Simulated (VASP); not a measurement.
# LiGe2Pt2 (I4/mmm) in VASP: single point with PBE

Aim: the single point of LiGe2Pt2 with PBE.

Program: VASP 6.6.1. These are calculated values, not measurements. Logs are shortened: lines on timing, memory, paths and dates and some standing lists are left out, and cuts for length are marked.

**1. The cell of the first run**

The structure is tetragonal, space group I4/mmm (No. 139). Conventional cell: a = 3.957 Å, b = 3.957 Å, c = 9.334 Å, α = 90.00°, β = 90.00°, γ = 90.00°. Within 4.0 Å of Li (site symmetry 4/mmm) lie 10 Ge at 3.03 to 3.50 Å and 8 Pt at 3.06 Å and 4 Li at 3.96 Å. Within 3.1 Å of Ge (site symmetry 4mm) lie 4 Pt at 2.30 Å and 1 Ge at 2.33 Å and 4 Li at 3.03 Å. Within 3.1 Å of Pt (site symmetry -4m2) lie 4 Ge at 2.30 Å and 4 Pt at 2.80 Å and 4 Li at 3.06 Å.

**2. Single point, PBE**

Input file POSCAR:

```
LiGe2Pt2
1.0
    0.0000000000      3.9572390000      0.0000000000
    3.9572390000      0.0000000000      0.0000000000
    1.9786190000      1.9786190000     -4.6669090000
Li Ge Pt
1 2 2
Direct
    0.0000000000      0.0000000000      0.0000000000
    0.3750000000      0.3750000000      0.2500000000
    0.6250000000      0.6250000000      0.7500000000
    0.7500000000      0.2500000000      0.5000000000
    0.2500000000      0.7500000000      0.5000000000
```

Input file INCAR.step1:

```
SYSTEM = LiGe2Pt2
PREC = Accurate ; ENCUT = 520
EDIFF = 1E-7 ; ISMEAR = -1
SIGMA = 0.1 ; LREAL = .False.
LASPH = .True. ; NELM = 100
ALGO = Normal ; ISIF = 2
LWAVE = .False. ; LCHARG = .True.
LMAXMIX = 4 ; GGA = PE
NBANDS = 34
```

Input file KPOINTS.step1:

```
Automatic mesh
0
Gamma
  9 9 9
  0 0 0
```

Input file INCAR.step2:

```
SYSTEM = LiGe2Pt2
PREC = Accurate ; ENCUT = 520
EDIFF = 1E-7 ; ISMEAR = -5
SIGMA = 0.1 ; LREAL = .False.
LASPH = .True. ; NELM = 100
ALGO = Normal ; ISIF = 2
LWAVE = .False. ; LCHARG = .False.
LMAXMIX = 4 ; GGA = PE
LORBIT = 10 ; NBANDS = 34
NEDOS = 2001 ; ICHARG = 11
```

Input file KPOINTS.step2:

```
Automatic mesh
0
Gamma
  14 14 14
  0 0 0
```

Potentials or basis: VASP PAW PBE potentials, release 64 (Li_sv, Ge_d, Pt).

Run with:

```console
$ cat potpaw_PBE.64/Li_sv/POTCAR potpaw_PBE.64/Ge_d/POTCAR potpaw_PBE.64/Pt/POTCAR > POTCAR
$ cp INCAR.step1 INCAR
$ cp KPOINTS.step1 KPOINTS
$ mpirun -np 1 vasp_std > vasp.out
$ cp INCAR.step2 INCAR
$ cp KPOINTS.step2 KPOINTS
$ mpirun -np 1 vasp_std > vasp.out
```

OUTCAR:

```text
SYSTEM = LiGe2Pt2
   PREC = Accurate
   ENCUT = 520
   EDIFF = 1E-7
   ISMEAR = -5
   LREAL = .False.
   LASPH = .True.
   NELM = 100
   ISIF = 2
   GGA = PE
   LORBIT = 10
   ICHARG = 11

 ion  position               nearest neighbor table
   1  0.000  0.000  0.000-
   2  0.375  0.375  0.250-   4 2.30   5 2.30   5 2.30   4 2.30   3 2.33
   3  0.625  0.625  0.750-   4 2.30   5 2.30   5 2.30   4 2.30   2 2.33
   4  0.750  0.250  0.500-   2 2.30   3 2.30   2 2.30   3 2.30   5 2.80   5 2.80   5 2.80   5 2.80

   5  0.250  0.750  0.500-   2 2.30   3 2.30   2 2.30   3 2.30   4 2.80   4 2.80   4 2.80   4 2.80

  LATTYP: Found a body centered tetragonal cell.
 ALAT       =     3.9572390000
 C/A-ratio  =     2.3586692641

  Lattice vectors:

 A1 = (  -1.9786190000,   1.9786200000,   4.6669090000)
 A2 = (   1.9786200000,  -1.9786190000,   4.6669090000)
 A3 = (   1.9786190000,   1.9786190000,  -4.6669090000)

Analysis of symmetry for initial positions (statically):
=====================================================================
 Subroutine PRICEL returns:
 Original cell was already a primitive cell.

 Routine SETGRP: Setting up the symmetry group for a
 body centered tetragonal supercell.

 Subroutine GETGRP returns: Found 16 space group operations
 (whereof 16 operations were pure point group operations)
 out of a pool of 16 trial point group operations.

The static configuration has the point symmetry D_4h.

Analysis of symmetry for dynamics (positions and initial velocities):
=====================================================================
 Subroutine PRICEL returns:
 Original cell was already a primitive cell.

 Routine SETGRP: Setting up the symmetry group for a
 body centered tetragonal supercell.

 Subroutine GETGRP returns: Found 16 space group operations
 (whereof 16 operations were pure point group operations)
 out of a pool of 16 trial point group operations.

The dynamic configuration has the point symmetry D_4h.

 Subroutine INISYM returns: Found 16 space group operations
 (whereof 16 operations are pure point group operations),
 and found     1 'primitive' translations

----------------------------------------------------------------------------------------

                                     Primitive cell

  volume of cell :      73.0826

  direct lattice vectors                    reciprocal lattice vectors
     0.000000000  3.957239000  0.000000000     0.000000000  0.252701442  0.107137267
     3.957239000  0.000000000  0.000000000     0.252701442  0.000000000  0.107137267
     1.978619000  1.978619000 -4.666909000     0.000000000  0.000000000 -0.214274587

  length of vectors
     3.957239000  3.957239000  5.441498498     0.274474794  0.274474794  0.214274587

  position of ions in fractional coordinates (direct lattice)
     0.000000000  0.000000000  0.000000000
     0.375000000  0.375000000  0.250000000
     0.625000000  0.625000000  0.750000000
     0.750000000  0.250000000  0.500000000
     0.250000000  0.750000000  0.500000000

  ion indices of the primitive-cell ions
   primitive index   ion index
                 1           1
                 2           2
                 3           3
                 4           4
                 5           5

----------------------------------------------------------------------------------------

 KPOINTS: Automatic mesh

Automatic generation of k-mesh.
 Grid dimensions read from file:
 generate k-points for:   14   14   14

 Generating k-lattice:

  Cartesian coordinates                     Fractional coordinates (reciprocal lattice)
     0.000000000  0.018050103  0.007652662     0.071428571  0.000000000 -0.000000000
     0.018050103  0.000000000  0.007652662     0.000000000  0.071428571 -0.000000000
     0.000000000  0.000000000 -0.015305328     0.000000000  0.000000000  0.071428571

  Length of vectors
     0.019605342  0.019605342  0.015305328

  Shift w.r.t. Gamma in fractional coordinates (k-lattice)
     0.000000000  0.000000000  0.000000000

 TETIRR: Found   7833 inequivalent tetrahedra from    16464

 Subroutine IBZKPT returns following result:
 ===========================================

 Found    244 irreducible k-points:

 Following reciprocal coordinates:
            Coordinates               Weight
  0.000000  0.000000  0.000000      1.000000
  0.071429  0.000000 -0.000000      8.000000
  0.142857  0.000000  0.000000      8.000000
  0.214286  0.000000  0.000000      8.000000
  0.285714  0.000000 -0.000000      8.000000
  0.357143  0.000000  0.000000      8.000000
[... 16 lines left out ...]
  0.214286  0.142857  0.000000     16.000000
  0.285714  0.142857 -0.000000     16.000000
 [... further k-points ...]
   k-points           NKPTS =    244   k-points in BZ     NKDIM =    244   number of bands    NBANDS=     34
   number of dos      NEDOS =   2001   number of ions     NIONS =      5
   total plane-waves  NPLWV =  36000
   dimension x,y,z NGX =    30 NGY =   30 NGZ =   40
   dimension x,y,z NGXF=    60 NGYF=   60 NGZF=   80
   ions per type =               1   2   2
   NGX,Y,Z   is equivalent  to a cutoff of  12.60, 12.60, 12.22 a.u.
   NGXF,Y,Z  is equivalent  to a cutoff of  25.21, 25.21, 24.44 a.u.
 SYSTEM =  LiGe2Pt2
   PREC   = accura    normal or accurate (medium, high low for compatibility)
   ISTART =      0    job   : 0-new  1-cont  2-samecut
   ICHARG =     11    charge: 1-file 2-atom 10-const
   ISPIN  =      1    spin polarized calculation?
   LNONCOLLINEAR =      F non collinear calculations
   LSORBIT =      F    spin-orbit coupling
   LASPH  =      T    aspherical Exc in radial PAW
   ENCUT  =  520.0 eV  38.22 Ry    6.18 a.u.   7.36  7.36 10.12*2*pi/ulx,y,z
   NELM   =    100;   NELMIN=  2; NELMDL=  0     # of ELM steps
   EDIFF  = 0.1E-06   stopping-criterion for ELM
   LREAL  =      F    real-space projection
   EDIFFG = 0.1E-05   stopping-criterion for IOM
   NSW    =      0    number of steps for IOM
   IBRION =     -1    ionic relax: 0-MD 1-quasi-New 2-CG
   NFREE  =      0    steps in history (QN), initial steepest desc. (CG)
   ISIF   =      2    stress and relaxation
   ISYM   =      2    0-nonsym 1-usesym 2-fastsym
   POTIM  = 0.5000    time-step for ionic-motion
   TEBEG  =    0.0;   TEEND  =   0.0 temperature during run
   PSTRESS=    0.0 pullay stress
   NELECT =      51.0000    total number of electrons
   NUPDOWN=      -1.0000    fix difference up-down
   EMIN   =  10.00;   EMAX   =-10.00  energy-range for DOS
   EFERMI =   0.00;   METHOD = LEGACY
   ISMEAR =    -5;   SIGMA  =   0.10  broadening in eV -4-tet -1-fermi 0-gaus
   EFERMI_NEDOS =   21; number of points for ismear=-14 and -15
   IALGO  =     38    algorithm
   IMIX   =      4    mixing-type and parameters
     AMIX     =   0.40;   BMIX     =  1.00
     AMIX_MAG =   1.60;   BMIX_MAG =  1.00
  volume/ion in A,a.u.               =      14.62        98.64
  Fermi-wavevector in a.u.,A,eV,Ry     =   1.452090  2.744053 28.688781  2.108566
  Thomas-Fermi vector in A             =   2.569512
   LORBIT       =     10    0 simple, 1 ext, 2 COOP (PROOUT), +10 PAW based schemes
   GGA     = PE    functional components
   LHFCALC =     F    Hartree Fock is set to
   AEXX    =    0.0000 exact exchange contribution
   IVDW    =     0    specifies the selected vdW correction
   LEPSILON=     F    determine dielectric tensor
   LRPA    =     F    only Hartree local field effects (RPA)
 non-spin polarized calculation
 Fermi weights with tetrahedron method with Bloechl corrections
  energy-cutoff  :      520.00
  volume of cell :       73.08
 maximum number of plane-waves:      2005
 NGX is ok and might be reduce to    30

 number of electron      50.9999973 magnetization

 Free energy of the ion-electron system (eV)
  ---------------------------------------------------
  ext. energy  EPLUGINS =         0.00000000
  ---------------------------------------------------
  free energy    TOTEN  =       -22.84786324 eV

  energy without entropy =      -22.84786324  energy(sigma->0) =      -22.84786324

 E-fermi :   9.4904     XC(G=0): -11.8912

 val. band max:        9.5575402682   @ k =  -0.2143   0.0000   0.2143
 cond. band min:       9.4237310990   @ k =  -0.2857   0.2857   0.0000
 fundamental gap:     -0.1338091692
 Fermi energy:         9.4904350341

 k-point     1 :       0.0000    0.0000    0.0000
  band No.  band energies     occupation
      1     -37.4838      2.00000
      2     -15.8362      2.00000
      3     -15.7397      2.00000
      4     -15.7397      2.00000
      5     -15.6886      2.00000
      6     -15.6838      2.00000
[... 26 lines left out ...]
     33      16.5746      0.00000
     34      16.5746      0.00000

 k-point     2 :       0.0714    0.0000   -0.0000
  band No.  band energies     occupation
      1     -37.4837      2.00000
      2     -15.8362      2.00000
      3     -15.7407      2.00000
      4     -15.7398      2.00000
      5     -15.6892      2.00000
      6     -15.6830      2.00000
[... 26 lines left out ...]
     33      16.4295      0.00000
     34      16.5221      0.00000

 k-point     3 :       0.1429    0.0000    0.0000
  band No.  band energies     occupation
      1     -37.4837      2.00000
      2     -15.8362      2.00000
      3     -15.7436      2.00000
      4     -15.7400      2.00000
      5     -15.6902      2.00000
      6     -15.6813      2.00000
[... 26 lines left out ...]
     33      16.2102      0.00000
     34      16.6350      0.00000
[... 704 lines left out ...]
 k-point    23 :       0.2143    0.1429    0.0000
  band No.  band energies     occupation
      1     -37.4835      2.00000
      2     -15.8362      2.00000
      3     -15.7481      2.00000
      4     -15.7439      2.00000
      5     -15.6929      2.00000
      6     -15.6766      2.00000
[... 26 lines left out ...]
     33      16.9672      0.00000
     34      17.1633      0.00000

 k-point    24 :       0.2857    0.1429   -0.0000
  band No.  band energies     occupation
      1     -37.4835      2.00000
      2     -15.8361      2.00000
      3     -15.7524      2.00000
      4     -15.7444      2.00000
      5     -15.6930      2.00000
      6     -15.6753      2.00000
[... 26 lines left out ...]
     33      16.9812      0.00000
     34      17.6848      0.00000

 [... further k-points ...]

------------------------ aborting loop because EDIFF is reached ----------------------------------------

  FORCE on cell =-STRESS in cart. coord.  units (eV):
  Direction    XX          YY          ZZ          XY          YZ          ZX
  --------------------------------------------------------------------------------------
  -------------------------------------------------------------------------------------
  Total       23.7122399     23.7122399     18.4323872      0.0000000      0.0000020      0.0000020
  in kB      519.8394918    519.8394918    404.0901584      0.0000000      0.0000433      0.0000433
  external PRESSURE =     481.2563807 kB  Pullay stress =       0.0000000 kB

 VOLUME and BASIS-vectors are now :
 -----------------------------------------------------------------------------
  energy-cutoff  :      520.00
  volume of cell :       73.08
      direct lattice vectors                 reciprocal lattice vectors
     0.000000000  3.957239000  0.000000000     0.000000000  0.252701442  0.107137267
     3.957239000  0.000000000  0.000000000     0.252701442  0.000000000  0.107137267
     1.978619000  1.978619000 -4.666909000     0.000000000  0.000000000 -0.214274587

 POSITION                                       TOTAL-FORCE (eV/Angst)
 -----------------------------------------------------------------------------------
      0.00000      0.00000      0.00000        -0.000000     -0.000000      0.000000
      1.97862      1.97862     -1.16673         0.000001      0.000001      4.777016
      3.95724      3.95724     -3.50018        -0.000001     -0.000001     -4.777016
      1.97862      3.95724     -2.33345         0.000000      0.000000      0.000000
      3.95724      1.97862     -2.33345        -0.000000     -0.000000      0.000000
 -----------------------------------------------------------------------------------
    total drift:                               -0.000000      0.000000      0.000000

  FREE ENERGIE OF THE ION-ELECTRON SYSTEM (eV)
  ---------------------------------------------------
  free  energy   TOTEN  =       -22.8478632377 eV

  energy  without entropy=      -22.8478632377  energy(sigma->0) =      -22.84786324

 total charge

# of ion       s       p       d       tot
------------------------------------------
    1        2.011   0.045   0.000   2.056
    2        1.144   1.464  10.216  12.824
    3        1.144   1.464  10.216  12.824
    4        0.775   0.837   8.381   9.993
    5        0.775   0.837   8.381   9.993
--------------------------------------------------
tot          5.849   4.648  37.195  47.691
```

Run time: 6.3 min. Hardware: 1 thread of Intel Xeon Platinum 8488C (Sapphire Rapids), shared host; peak memory 0.6 GiB.

Results:

- Valence electrons inside the program's atomic spheres: Li 2.06; Ge 12.82; Pt 9.99

Levels at points of the mesh, in eV from the Fermi level:
```
           k point  band 23  band 24  band 25  band 26  band 27  band 28
(0.00, 0.00, 0.00)    -2.33    -1.21    -0.67    -0.67     2.63     2.63
(0.50, 0.00, 0.00)    -4.60    -3.23    -0.93     1.87     1.96     3.46
(0.50, 0.50, 0.00)    -3.30    -3.28    -3.07    -0.68    -0.19     0.28
(0.00, 0.00, 0.50)    -1.90    -1.90    -1.21     1.40     3.17     3.35
```

Caveat: the cutoff is under 1.25 times the usual one of these potentials, so pressure, stress and relaxed cells hold a basis-set (Pulay) error; spin-orbit coupling is left out, which moves the levels of the heavy elements.
